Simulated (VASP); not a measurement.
The system is Mg5SnN2.

```
Mg Sn N
1.0
     4.20000    0.00000    0.00000
     0.00000    4.20000    0.00000
     0.00000    0.00000    7.20000
Mg Sn N
5 1 2
Direct
  0.00000 0.50000 0.30000
  0.50000 0.00000 0.30000
  0.00000 0.50000 0.70000
  0.50000 0.00000 0.70000
  0.50000 0.50000 0.00000
  0.00000 0.00000 0.00000
  0.50000 0.50000 0.30000
  0.50000 0.50000 0.70000
```

| Item | Value |
| --- | --- |
| Program | VASP 6.6.1 |
| Task | relaxation of cell and atoms |
| Functional | PBE |
| Potentials or basis | VASP PAW PBE potentials, release 64 (Mg, Sn_d, N) |
| Cutoff | 600 eV |
| k mesh | 3 × 3 × 2 |
| Occupations | gaussian, width 0.15 eV |
| Spin | no spin polarisation |

At the start: pressure 5.9 GPa; volume 15.88 Å³/atom.

**Question.** Where does the relaxation end?

**Answer.** Over 9 steps the energy falls by 118.9 meV/atom and the volume is 17.90 Å³/atom (+12.7 %); space group P4/mmm (No. 123, to 0.1 Å) before and after.

Step by step:
| step | energy change (eV) | largest force (eV/Å) | pressure (GPa) | volume (Å³) |
| --- | --- | --- | --- | --- |
| 1 | 0.0000 | 1.1204 | 5.92 | 127.01 |
| 2 | -0.5093 | 0.9882 | 0.03 | 138.00 |
| 3 | -0.5810 | 0.8597 | -4.65 | 151.76 |
| 4 | -0.6125 | 0.9047 | -3.28 | 146.96 |
| 5 | -0.8666 | 0.6600 | -0.85 | 143.94 |
| 6 | -0.8937 | 0.5277 | 0.37 | 142.67 |
| 7 | -0.9355 | 0.2754 | 0.01 | 143.29 |
| 8 | -0.9476 | 0.1072 | -0.20 | 143.81 |
| 9 | -0.9512 | 0.0718 | 0.11 | 143.16 |

Final structure:
```
CELL_PARAMETERS angstrom
4.16607 0.00000 0.00000
0.00000 4.16607 0.00000
0.00000 0.00000 8.24841
ATOMIC_POSITIONS crystal
Mg 0.00000 0.50000 0.29744
Mg 0.50000 0.00000 0.29744
Mg 0.00000 0.50000 0.70256
Mg 0.50000 0.00000 0.70256
Mg 0.50000 0.50000 0.00000
Sn 0.00000 0.00000 0.00000
N 0.50000 0.50000 0.26285
N 0.50000 0.50000 0.73715
```

Caveat: the k points lie up to 0.50 Å⁻¹ apart in the final cell, too coarse for converged energies and pressures of a metal; the relaxation stopped at a loose force limit of 0.08 eV/Å, so its end isn't a converged minimum.

Cost: the PBE cell relaxation behind this (8 atoms in its input) took 5.4 min (wall time) on one MPI rank of Intel Xeon 8481C. Launch command: `mpirun -np 1 vasp_std > vasp.out`. The host was shared, so the time is rough.
